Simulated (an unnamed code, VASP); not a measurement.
## Two plane-wave programs on Mo

INCAR

```
SYSTEM = Mo
PREC = Accurate
ENCUT = 520
EDIFF = 1E-6
ISMEAR = 0
SIGMA = 1.0
LREAL = .FALSE.
LASPH = .TRUE.
NELM = 100
ALGO = Normal
ISIF = 2
LWAVE = .FALSE.
LCHARG = .FALSE.
NBANDS = 13
```

File KPOINTS:

```
regular mesh
0
G
  14 14 14
  0 0 0
```

POSCAR

```
Mo
1.0
   -1.5565618036      1.5565618036      1.5565618036
    1.5565618036     -1.5565618036      1.5565618036
    1.5565618036      1.5565618036     -1.5565618036
Mo
1
Direct
    0.0000000000      0.0000000000      0.0000000000
```

Input for the unnamed code:

```yaml
crystal:
  lattice:
    - [-1.5565618036, 1.5565618036, 1.5565618036]
    - [1.5565618036, -1.5565618036, 1.5565618036]
    - [1.5565618036, 1.5565618036, -1.5565618036]
  atoms:
    - { symbol: Mo, position: [0.0, 0.0, 0.0] }
hamiltonian:
  xc: lda
  pseudopotentials:
    kind: paw
    paw:
      Mo: "pseudopotentials/Mo.paw"
basis:
  ecutwfc: 420
  fft_grid_basis: typed
kpoints:
  mp_grid: { grid: [14, 14, 14], shift: [0, 0, 0] }
magnetization:
  spin_polarized: false
scf:
  occupations: { method: gaussian, width: 1.0 }
  lower_state_search: "off"
output:
  stress: true
```

Alike in both runs: task single point; functional LDA; k mesh 14 × 14 × 14; occupations gaussian, width 1 eV; no spin polarisation.

|  | VASP | unnamed code |
| --- | --- | --- |
| version | VASP 6.6.1 | unnamed code |
| potentials or method | VASP PAW LDA potentials, release 64 (Mo_sv), cutoff 520 eV | plane waves (420 eV) with PAW, scalar-relativistic |
| valence electrons in the cell | 14 | 14 |

|  | VASP | unnamed code | unnamed code less VASP |
| --- | --- | --- | --- |
| pressure (GPa) | 2.3 | 1.1 | -1.20 |

LDA's correlation is that of Perdew and Zunger in VASP and of Perdew and Wang (1992) in the unnamed code.

How long it took:

- unnamed code: 0.71 s of wall time on 2 threads of an Arm Neoverse V1, started by `dft run input.yaml --threads 2 --pin off --max-ram 5120MiB --backend cpu --events-out ev --progress --plain --runs-dir out`.

Each run was timed once on a shared host, so it is rough. A time includes anything else that the run computed. The unnamed code was a development build. These times show the scale of the cost.
